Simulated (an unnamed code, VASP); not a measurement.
**One calculation of Sb2TeO5, two programs**

```
Sb Te O
1.0
    -2.85993    2.85993    5.02624
     2.85993   -2.85993    5.02624
     2.85993    2.85993   -5.02624
Sb Te O
2 1 5
Direct
  0.16364 0.16364 0.00000
  0.83636 0.83636 0.00000
  0.50000 0.50000 0.00000
  0.75000 0.25000 0.50000
  0.25000 0.75000 0.50000
  0.50000 0.00000 0.50000
  0.00000 0.50000 0.50000
  0.00000 0.00000 0.00000
```

Alike in both runs: task relaxation of cell and atoms; functional PBE; k mesh 3 × 3 × 3; occupations gaussian, width 0.15 eV; no spin polarisation.

|  | VASP | unnamed code |
| --- | --- | --- |
| version | VASP 6.6.1 | unnamed code |
| potentials or method | VASP PAW PBE potentials, release 64 (Sb, Te, O), cutoff 600 eV | scalar-relativistic, plane waves, PAW |
| valence electrons in the cell | 46 | 76 |

VASP gave:

* gap on the k mesh at the Fermi level, each at its own relaxed structure (eV): none
* relaxed volume (Å³/atom): 14.58
* relaxed length of the cell vector where the two differ most in proportion (Å): 6.707

Q: Estimate the unnamed code's values.

A: gap on the k mesh at the Fermi level, each at its own relaxed structure (eV): none; relaxed volume (Å³/atom): 14.74; relaxed length of the cell vector where the two differ most in proportion (Å): 6.762.

A gap of «none» marks a metal or a gap that the smearing closes. VASP's potentials hold 46 valence electrons a cell and the unnamed code's 76, so a difference there can come from the potentials and not from the codes.

The k mesh is coarse, so the values compare programs but aren't converged. Spin-orbit coupling is off throughout. Noted on VASP's run: the volume moved by over 15 %.

How long it took:

|  | VASP | unnamed code |
| --- | --- | --- |
| wall time | not given | 25 s |
| run on | 1 core | 1 thread |
| processor | Intel Xeon 6975P-C (Granite Rapids) | Intel Xeon 6975P-C (Granite Rapids) |
| launch command | `mpirun -np 1 vasp_std > vasp.out` | `dft run input.yaml --threads 1 --pin off --max-ram 2560MiB --backend cpu --events-out ev --progress --plain --runs-dir out` |

Each run was timed once on a host shared with other jobs, which can slow it. The unnamed code's time covers its whole relaxation, of 13 steps. The unnamed code was a development build. These times show the scale of the cost.
